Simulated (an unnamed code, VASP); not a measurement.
**Two plane-wave programs on Zr4F**

```
CELL_PARAMETERS angstrom
-2.98061 2.98061 2.98061
2.98061 -2.98061 2.98061
2.98061 2.98061 -2.98061
ATOMIC_POSITIONS crystal
Zr 0.00000 0.00000 0.50000
Zr 0.50000 0.00000 0.00000
Zr 0.50000 0.50000 0.50000
Zr 0.00000 0.50000 0.00000
F 0.00000 0.00000 0.00000
```

Change from the starting cell: species swapped into the NiHg4 type (Im-3m, No. 229).

Alike in both runs: task relaxation of cell and atoms; functional PBE; k mesh 10 × 10 × 10; occupations gaussian, width 0.1 eV; no spin polarisation.

```csv
,VASP,unnamed code
version,VASP 6.6.1,unnamed code
potentials or method,"VASP PAW PBE potentials, release 64 (Zr_sv, F)","scalar-relativistic, plane waves, PAW"
plane-wave cutoff (eV),600,420
valence electrons in the cell,55,55
```

|  | VASP | unnamed code | unnamed code less VASP |
| --- | --- | --- | --- |
| gap on the k mesh at the Fermi level, each at its own relaxed structure (eV) | none | none | - |
| relaxed volume (Å³/atom) | 21.23 | 21.22 | -0.012 |
| relaxed length of the cell vector where the two differ most in proportion (Å) | 5.166 | 5.165 | -0.0010 |

A gap of «none» marks a metal or a gap that the smearing closes.

How long it took:

|  | VASP | unnamed code |
| --- | --- | --- |
| wall time | not given | 109 s |
| run on | 1 core | 1 thread |
| processor | Intel Xeon 8259CL | Intel Xeon at 2.5 GHz (Skylake/Cascade Lake) |
| launch command | `mpirun -np 1 vasp_std > vasp.out` | `dft run input.yaml --threads 1 --pin off --max-ram 2560MiB --backend cpu --events-out ev --progress --plain --runs-dir out` |

Each time is that of a single run on a shared host, so it is rough. The unnamed code's time covers its whole relaxation, of 4 steps. The unnamed code was a development build.
